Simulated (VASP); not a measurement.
Set up this calculation in VASP 6.6.1, as the native input.

- Task: relaxation of cell and atoms
- Functional: PBE
- Potentials or basis: VASP PAW PBE potentials, release 64 (Si)
- Cutoff: 600 eV
- k mesh: 14 × 14 × 14
- Occupations: gaussian, width 0.1 eV
- Spin: no spin polarisation
- Dipole correction: no
- Further INCAR settings: ALGO = Fast; EDIFF = 1e-06; IBRION = 2; EDIFFG = -0.01; NSW = 100; ISIF = 3

The structure of Si lies in POSCAR:

```
Si
1.0
   -1.9489385963      3.7614658035      3.2700929977
    1.9489385963     -3.7614658035      3.2700929977
    1.9489385963      3.7614658035     -3.2700929977
Si
4
Direct
    0.9431518634      0.3534961828      0.5896556806
    0.7361594978      0.6465038172      0.0896556806
    0.0568481366      0.6465038172      0.4103443194
    0.2638405022      0.3534961828      0.9103443194
```

The cell was generated, and may not be a known phase.

These files were run (other wordings do the same):

INCAR

```
SYSTEM = Si
PREC = Accurate
ENCUT = 600
EDIFF = 1E-6
ISMEAR = 0
SIGMA = 0.1
LREAL = .False.
LASPH = .True.
NELM = 60
ALGO = Fast
ISIF = 3
LWAVE = .False.
LCHARG = .False.
GGA = PE
IBRION = 2
NSW = 100
EDIFFG = -0.01
```

KPOINTS

```
regular mesh
0
Gamma
  14 14 14
  0 0 0
```

Potentials or basis: VASP PAW PBE potentials, release 64 (Si).

Run with:

```bash
$ cat potpaw_PBE.64/Si/POTCAR > POTCAR
$ mpirun -np 1 vasp_std > vasp.out
```

Results of the run:

```yaml
Relaxed_volume: 23.93 Å³/atom
Relaxed_cell: a = 5.351 Å, b = 5.351 Å, c = 5.351 Å, α = 137.36°, β = 90.65°, γ = 104.65°
Space_group_after_relaxing_to_0.1_Å: Imma (No. 74)
Energy_gained_by_relaxing: 0.0 meV/atom
Ionic_steps: 4
Pressure_after_relaxing: 0.0 GPa
Largest_force_after_relaxing: 0.006 eV/Å
Band_gap_on_the_k_mesh: zero (filled and empty bands touch)
```

Caveat: semilocal functionals underestimate gaps, and a narrow one can read as zero.

Run time: 34 min on 1 thread of Oxide Virtual Turin-like Processor (shared host), peak memory 0.64 GiB.
